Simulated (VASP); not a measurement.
# MoS2 in VASP: notebook, part 2 of 3

VASP 6.6.1. The steps go on from the part before.

**3. Single point, LDA**

This run uses another cell than the first one, of 17.16 Å³/atom.

File INCAR:

```
SYSTEM = MoS2
PREC     = Accurate       ! precision mode
ENCUT    = 520            ! plane-wave cutoff, eV
EDIFF    = 1E-6           ! SCF threshold, eV
ISMEAR   = 0              ! smearing method
SIGMA    = 0.01           ! smearing width, eV
LREAL    = .FALSE.        ! projectors in reciprocal space
LASPH    = .TRUE.         ! aspherical terms in the spheres
NELM     = 100            ! most SCF steps
ALGO     = Normal         ! electronic algorithm
ISIF     = 2              ! what is computed and relaxed
LWAVE    = .FALSE.        ! write WAVECAR
LCHARG   = .TRUE.         ! write CHGCAR
LELF     = .TRUE.         ! ELF
LVHAR    = .TRUE.       
NBANDS   = 20             ! bands
```

File KPOINTS:

```
regular mesh
0
G
  8 8 8
  0 0 0
```

File POSCAR:

```
MoS2
1.0
    1.5709602859      0.9069943440      6.0205454126
   -1.5709602859      0.9069943440      6.0205454126
    0.0000000000     -1.8139886879      6.0205454126
Mo S
1 2
Direct
    0.0000884079      0.0000884079      0.0000884079
    0.2477777178      0.2477777178      0.2477777178
    0.4191338743      0.4191338743      0.4191338743
```

Potentials or basis: VASP PAW LDA potentials, release 64 (Mo_sv, S).

On the command line:

```
$ cat potpaw_LDA.64/Mo_sv/POTCAR potpaw_LDA.64/S/POTCAR > POTCAR
$ mpirun -np 1 vasp_std > vasp.out
```

OUTCAR:

```text
SYSTEM = MoS2
   PREC = Accurate
   ENCUT = 520
   EDIFF = 1E-6
   ISMEAR = 0
   LREAL = .FALSE.
   LASPH = .TRUE.
   NELM = 100
   ISIF = 2

 ion  position               nearest neighbor table
   1  0.000  0.000  0.000-   2 2.38   2 2.38   2 2.38   3 2.38   3 2.38   3 2.38
   2  0.248  0.248  0.248-   1 2.38   1 2.38   1 2.38
   3  0.419  0.419  0.419-   1 2.38   1 2.38   1 2.38

  LATTYP: Found a trigonal (rhomboedric) cell.
 ALAT       =     6.2878869285
 COS(alpha) =     0.8751608045

  Lattice vectors:

 A1 = (   1.5709602859,   0.9069943440,   6.0205454126)
 A2 = (  -1.5709602859,   0.9069943440,   6.0205454126)
 A3 = (   0.0000000000,  -1.8139886879,   6.0205454126)

Analysis of symmetry for initial positions (statically):
=====================================================================
 Subroutine PRICEL returns:
 Original cell was already a primitive cell.

 Routine SETGRP: Setting up the symmetry group for a
 trigonal (rhombohedral) supercell.

 Subroutine GETGRP returns: Found  6 space group operations
 (whereof  6 operations were pure point group operations)
 out of a pool of 12 trial point group operations.

The static configuration has the point symmetry C_3v.

Analysis of symmetry for dynamics (positions and initial velocities):
=====================================================================
 Subroutine PRICEL returns:
 Original cell was already a primitive cell.

 Routine SETGRP: Setting up the symmetry group for a
 trigonal (rhombohedral) supercell.

 Subroutine GETGRP returns: Found  6 space group operations
 (whereof  6 operations were pure point group operations)
 out of a pool of 12 trial point group operations.

The dynamic configuration has the point symmetry C_3v.

 Subroutine INISYM returns: Found  6 space group operations
 (whereof  6 operations are pure point group operations),
 and found     1 'primitive' translations

----------------------------------------------------------------------------------------

[... 113 lines left out ...]
     AMIX     =   0.40;   BMIX     =  1.00
     AMIX_MAG =   1.60;   BMIX_MAG =  1.00
  volume/ion in A,a.u.               =      17.16       115.78
  Fermi-wavevector in a.u.,A,eV,Ry     =   1.303808  2.463840 23.128753  1.699915
  Thomas-Fermi vector in A             =   2.434786
   LORBIT       =      0    0 simple, 1 ext, 2 COOP (PROOUT), +10 PAW based schemes
   GGA     = CA    functional components
   LHFCALC =     F    Hartree Fock is set to
   AEXX    =    0.0000 exact exchange contribution
   IVDW    =     0    specifies the selected vdW correction
   LEPSILON=     F    determine dielectric tensor
   LRPA    =     F    only Hartree local field effects (RPA)
 non-spin polarized calculation
 Gauss-broadening in eV      SIGMA  =   0.01
  energy-cutoff  :      520.00
  volume of cell :       51.47
 maximum number of plane-waves:      1406
   NGX = 23   NGY = 23   NGZ = 23

 number of electron      26.0000001 magnetization

 Free energy of the ion-electron system (eV)
  ---------------------------------------------------
  ext. energy  EPLUGINS =         0.00000000
  ---------------------------------------------------
  free energy    TOTEN  =       -24.47540852 eV

  energy without entropy =      -24.47540852  energy(sigma->0) =      -24.47540852

 E-fermi :   8.2567     XC(G=0): -11.3320

 val. band max:        8.0140810749   @ k =   0.5000   0.5000   0.5000
 cond. band min:       8.8762312574   @ k =  -0.2500   0.1250   0.0000
 fundamental gap:      0.8621501825
 Fermi energy:         8.2566981204

 k-point     1 :       0.0000    0.0000    0.0000
  band No.  band energies     occupation
      1     -53.2542      2.00000
      2     -27.6362      2.00000
      3     -27.3675      2.00000
      4     -27.3675      2.00000
      5      -7.2160      2.00000
      6      -5.3696      2.00000
[... 541 lines left out ...]
     19      16.3408      0.00000
     20      16.6701      0.00000

 [... further k-points ...]

------------------------ aborting loop because EDIFF is reached ----------------------------------------

  FORCE on cell =-STRESS in cart. coord.  units (eV):
  Direction    XX          YY          ZZ          XY          YZ          ZX
  --------------------------------------------------------------------------------------
  -------------------------------------------------------------------------------------
  Total       -0.4632525     -0.4632525     -0.1004075      0.0000000     -0.0000000      0.0000000
  in kB      -14.4202063    -14.4202063     -3.1255039      0.0000000     -0.0000000      0.0000000
  external PRESSURE =     -10.6553055 kB  Pullay stress =       0.0000000 kB

 VOLUME and BASIS-vectors are now :
 -----------------------------------------------------------------------------
  energy-cutoff  :      520.00
  volume of cell :       51.47
      direct lattice vectors                 reciprocal lattice vectors
     1.570960286  0.906994344  6.020545413     0.318276665  0.183757118  0.055365969
    -1.570960286  0.906994344  6.020545413    -0.318276665  0.183757118  0.055365969
     0.000000000 -1.813988688  6.020545413     0.000000000 -0.367514236  0.055365969

 POSITION                                       TOTAL-FORCE (eV/Angst)
 -----------------------------------------------------------------------------------
      0.00000      0.00000      0.00160         0.000000      0.000000      0.000522
      0.00000      0.00000      4.47527         0.000000     -0.000000     -0.011643
      0.00000      0.00000      7.57024         0.000000      0.000000      0.011120
 -----------------------------------------------------------------------------------
    total drift:                               -0.000000      0.000000     -0.000036

  FREE ENERGIE OF THE ION-ELECTRON SYSTEM (eV)
  ---------------------------------------------------
  free  energy   TOTEN  =       -24.4754085173 eV

  energy  without entropy=      -24.4754085173  energy(sigma->0) =      -24.47540852
```

stdout:

```text
POSCAR found type information on POSCAR MoS
 POSCAR found :  2 types and       3 ions
 scaLAPACK will be used
 LDA part: xc-table for (Slater(with rela. corr.)+CA(PZ))
 , standard interpolation
 POSCAR, INCAR and KPOINTS ok, starting setup
 FFT: planning ... GRIDC
 FFT: planning ... GRID_SOFT
 FFT: planning ... GRID
 WAVECAR not read
 entering main loop
```

Wall time 88 s (1 thread of Intel Xeon 6975P-C (Granite Rapids), shared host); peak memory 0.29 GiB.

Results:

```yaml
Free_energy: -24.4754 eV
Pressure: -1.1 GPa
Largest_force: 0.012 eV/Å
Band_gap_on_the_k_mesh: 0.86 eV (least direct gap 2.08 eV)
```

Forces in eV/Å, atoms in the order of the input:
```
Mo   0.000  0.000  0.001
S    0.000  0.000 -0.012
S    0.000  0.000  0.011
```

Stress tensor (GPa, compression positive):
```
-1.44  0.00  0.00
 0.00 -1.44  0.00
 0.00  0.00 -0.31
```

A k mesh can miss the band edges. Expect the measured gap to be larger: semilocal functionals such as LDA lack the derivative discontinuity.

**4. Single point, LDA**

This run uses another cell than the first one, of 16.90 Å³/atom.

File INCAR:

```
PREC = Accurate ; ENCUT = 520
EDIFF = 1E-6 ; ISMEAR = -1
SIGMA = 0.1 ; LREAL = F
LASPH = T ; NELM = 80
ALGO = Normal ; ISIF = 2
LWAVE = F ; LCHARG = F
NBANDS = 20
```

File KPOINTS:

```
regular mesh
0
Gamma
  12 12 12
```

File POSCAR:

```
MoS2
1.0
    1.5631445631      0.9024819343      5.9905924504
   -1.5631445631      0.9024819343      5.9905924504
    0.0000000000     -1.8049638686      5.9905924504
Mo S
1 2
Direct
    0.0000849214      0.0000849214      0.0000849214
    0.2471019553      0.2471019553      0.2471019553
    0.4198131232      0.4198131232      0.4198131232
```

On the command line:

```
$ cat potpaw_LDA.64/Mo_sv/POTCAR potpaw_LDA.64/S/POTCAR > POTCAR
$ mpirun -np 1 vasp_std > vasp.out
```

It took 4.5 min on 1 thread of Intel Xeon 6975P-C (Granite Rapids), shared host; peak memory 0.37 GiB.

Results (log left out):

```
Free energy            : -24.4779 eV
Pressure               : 0.1 GPa
Largest force          : 0.016 eV/Å
Band gap on the k mesh : 0.75 eV (least direct gap 1.84 eV)
```

Forces in eV/Å, atoms in the order of the input:
```
Mo   0.000  0.000  0.000
S    0.000  0.000 -0.016
S    0.000  0.000  0.016
```

Levels at points of the mesh, in eV from the valence-band top:
```
           k point  band 9  band 10  band 11  band 12  band 13  band 14  band 15  band 16  band 17  band 18
(0.00, 0.00, 0.00)   -3.48    -2.34    -2.34    -1.47    -1.13     2.00     2.00     2.46     2.46     5.55
(0.50, 0.00, 0.00)   -5.22    -4.14    -2.44    -1.63    -1.59     1.64     1.99     3.38     3.47     5.20
(0.50, 0.50, 0.00)   -4.88    -4.03    -3.17    -1.86    -1.40     1.58     2.16     2.91     3.97     5.97
(0.50, 0.50, 0.50)   -3.50    -3.50    -2.30    -2.30     0.00     2.13     2.13     2.27     2.27     5.61
```

A k mesh can miss the band edges.

[end of part 2 of 3]
